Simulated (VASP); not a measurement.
Here is a VASP 6.6.1 calculation.

Contents of INCAR:

```
SYSTEM = Cs2Ta
  ALGO = Normal
  EDIFF = 1E-6
  ENCUT = 500
  GGA = PE
  GGA_COMPAT = .False.
  ISIF = 2
  ISMEAR = 0
  LASPH = .True.
  LCHARG = .True.
  LELF = .True.
  LREAL = .False.
  LVHAR = .True.
  LWAVE = .False.
  NBANDS = 38
  NELM = 120
  PREC = Accurate
  SIGMA = 0.1
```

The input KPOINTS:

```
k-points
0
Gamma
  4 4 4
  0 0 0
```

POSCAR

```
Cs2Ta
1.0
    0.0000000000      4.8987137168      4.8987137168
    4.8987137168      0.0000000000      4.8987137168
    4.8987137168      4.8987137168      0.0000000000
Cs Ta
4 2
Direct
    0.6250000000      0.6250000000      0.6250000000
    0.1250000000      0.6250000000      0.6250000000
    0.6250000000      0.6250000000      0.1250000000
    0.6250000000      0.1250000000      0.6250000000
    0.0000000000      0.0000000000      0.0000000000
    0.2500000000      0.2500000000      0.2500000000
```

Potentials or basis: VASP PAW PBE potentials, release 64 (Cs_sv, Ta_pv).

Launch:

```console
$ cat potpaw_PBE.64/Cs_sv/POTCAR potpaw_PBE.64/Ta_pv/POTCAR > POTCAR
$ mpirun -np 1 vasp_std > vasp.out
```

(1) Predict the pressure.

(2) What does it give for the band gap on the k mesh?

Results:

(1) 0.1 GPa.

(2) zero (bands 29 and 30 overlap by 0.30 eV).

Caveat: spin-orbit coupling is left out, which moves the levels of the heavy elements.

Time and hardware: the PBE single point behind this (6 atoms in its input) took 3.6 min on one MPI rank of Intel Xeon (Emerald Rapids). The host was shared, so the time is rough.
